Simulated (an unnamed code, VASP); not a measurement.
**One calculation of Sn2TeSe, two programs**

```
CELL_PARAMETERS angstrom
2.19119 1.26508 7.12420
-2.19119 1.26508 7.12420
0.00000 -2.53016 7.12420
ATOMIC_POSITIONS crystal
Se 0.00000 0.00000 0.00000
Te 0.50000 0.50000 0.50000
Sn 0.25553 0.25553 0.25553
Sn 0.74447 0.74447 0.74447
```

Alike in both runs: task single point; functional r2SCAN; k mesh 6 × 6 × 6; occupations fermi-dirac, width 0.02 eV; no spin polarisation.

```csv
,VASP,unnamed code
version,VASP 6.6.1,unnamed code
potentials or method,"VASP PAW PBE potentials, release 64 (Se, Te, Sn_d)","plane waves, PAW"
plane-wave cutoff (eV),520,500
valence electrons in the cell,40,60
```

```csv
,VASP,unnamed code,unnamed code less VASP
pressure (GPa),0.0,0.0,0.00
```

VASP's potentials were made for PBE, not for r2SCAN. With one functional, cell and mesh, what is left measures potentials, basis and numerics. VASP's potentials hold 40 valence electrons a cell and the unnamed code's 60, so a difference there can come from the potentials and not from the codes.

Neither program's run includes spin-orbit coupling.

Time and hardware:

|  | VASP | unnamed code |
| --- | --- | --- |
| wall time | not given | 6.1 s |
| run on | 1 core | 2 threads |
| processor | Intel Xeon 6975P-C (Granite Rapids) | Intel Xeon Platinum 8488C (Sapphire Rapids) |
| launch command | `mpirun -np 1 vasp_std > vasp.out` | `dft run input.yaml --threads 2 --pin off --max-ram 2764MiB --backend cpu --events-out ev --progress --plain --runs-dir out` |

Each run was timed once on a shared host, so it is rough. A time includes anything else that the run computed. The unnamed code was a development build.
